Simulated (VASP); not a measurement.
Here is a VASP 6.6.1 calculation.

INCAR

```
SYSTEM = Hf19Cl4O36
PREC     = Accurate       ! precision mode
ENCUT    = 520            ! plane-wave cutoff, eV
EDIFF    = 1E-6           ! SCF threshold, eV
ISMEAR   = 0              ! smearing method
SIGMA    = 0.03           ! smearing width, eV
LREAL    = Auto         
LASPH    = .TRUE.         ! aspherical terms in the spheres
NELM     = 120            ! most SCF steps
ALGO     = Normal         ! electronic algorithm
ISIF     = 2              ! what is computed and relaxed
LWAVE    = .FALSE.        ! write WAVECAR
LCHARG   = .TRUE.         ! write CHGCAR
GGA      = RP             ! functional
LELF     = .TRUE.         ! ELF
LVHAR    = .TRUE.       
NBANDS   = 252            ! bands
GGA_COMPAT= .FALSE.      
NELMDL   = -8
```

KPOINTS

```
regular mesh
0
G
  1 1 1
  0 0 0
```

The input POSCAR:

```
Hf19Cl4O36
1.0
   10.7763070000      0.0000000000      0.0000000000
    5.3881540000      9.3325560000      0.0000000000
    0.0000000000      0.0000000000     19.8994090000
Hf O Cl
19 36 4
Direct
    0.8888890000      0.2222220000      0.1624790000
    0.2222220000      0.2222220000      0.1624790000
    0.5555560000      0.2222220000      0.1624790000
    0.8888890000      0.5555560000      0.1624790000
    0.2222220000      0.5555560000      0.1624790000
    0.5555560000      0.5555560000      0.1624790000
    0.8888890000      0.8888890000      0.1624790000
    0.2222220000      0.8888890000      0.1624790000
    0.5555560000      0.8888890000      0.1624790000
   -0.0030118600      0.0016630300      0.3051540100
    0.3343454100      0.0032595600      0.3047467100
    0.6666848900     -0.0005935900      0.3052059600
   -0.0003568500      0.3342361000      0.3044902400
    0.3321968800      0.3296005200      0.3051409600
    0.6732095900      0.3281379100      0.3046143900
    0.0000490000      0.6656799700      0.3051273500
    0.3251454100      0.6848060700      0.3043107700
    0.6675577400      0.6665097300      0.3054274100
    0.4573001200      0.4026323000      0.4710369700
    0.1070672300      0.4446913200      0.3400161900
    0.4572757100      0.4038694800      0.3637847100
    0.7810288100      0.4431635900      0.3417213200
    0.1094298300      0.7811683700      0.3438967800
    0.4417636900      0.7869608000      0.3396240100
    0.7785050700      0.7754821600      0.3446526200
    0.1106697000      0.1113789800      0.3427651300
    0.4426257800      0.1086716600      0.3419621600
    0.7826948800      0.1088061500      0.3415827300
    0.0000000000      0.0000000000      0.1993260000
    0.3333330000      0.0000000000      0.1993260000
    0.6666670000      0.0000000000      0.1993260000
    0.0000000000      0.3333330000      0.1993260000
    0.3333330000      0.3333330000      0.1993260000
    0.6666670000      0.3333330000      0.1993260000
    0.0000000000      0.6666670000      0.1993260000
    0.3333330000      0.6666670000      0.1993260000
    0.6666670000      0.6666670000      0.1993260000
    0.8879994300      0.2225074600      0.2671062800
    0.2219672100      0.2226922400      0.2670345400
    0.5545904400      0.2248432800      0.2673709400
    0.8865870900      0.5584695400      0.2667772000
    0.2338771200      0.5522148500      0.2711195400
    0.5472027700      0.5502443000      0.2719627300
    0.8882816700      0.8871884800      0.2675702500
    0.2203608900      0.8896032900      0.2669860800
    0.5593924700      0.8883840900      0.2669261000
    0.7777780000      0.7777780000      0.1256320000
    0.1111110000      0.7777780000      0.1256320000
    0.4444440000      0.7777780000      0.1256320000
    0.7777780000      0.1111110000      0.1256320000
    0.1111110000      0.1111110000      0.1256320000
    0.4444440000      0.1111110000      0.1256320000
    0.7777780000      0.4444440000      0.1256320000
    0.1111110000      0.4444440000      0.1256320000
    0.4444440000      0.4444440000      0.1256320000
    0.2113189500      0.4835038900      0.4763031900
    0.6043751600      0.1487844600      0.4701886700
    0.5179558400      0.5871733200      0.4549366600
    0.4920436800      0.4126014200      0.5884473300
```

Potentials or basis: VASP PAW PBE potentials, release 64 (Hf_pv, O, Cl).

Command:

```sh
$ cat potpaw_PBE.64/Hf_pv/POTCAR potpaw_PBE.64/O/POTCAR potpaw_PBE.64/Cl/POTCAR > POTCAR
$ mpirun -np 1 vasp_gam > vasp.out
```

(1) What does it give for the largest force?

(2) Predict the band gap on the k mesh.

Answers

(1) 0.940 eV/Å.

(2) 3.98 eV.

Caveat: the k points lie up to 0.67 Å⁻¹ apart; the PAW data sets were made with another functional, which shifts forces and pressure a little; spin-orbit coupling is left out, which moves the levels of the heavy elements.

Cost: the RPBE single point behind this (59 atoms in its input) took 48 min of wall time on one MPI rank of Intel Xeon Platinum 8259CL (Skylake/Cascade Lake). The host was shared with other jobs, which can slow a run.
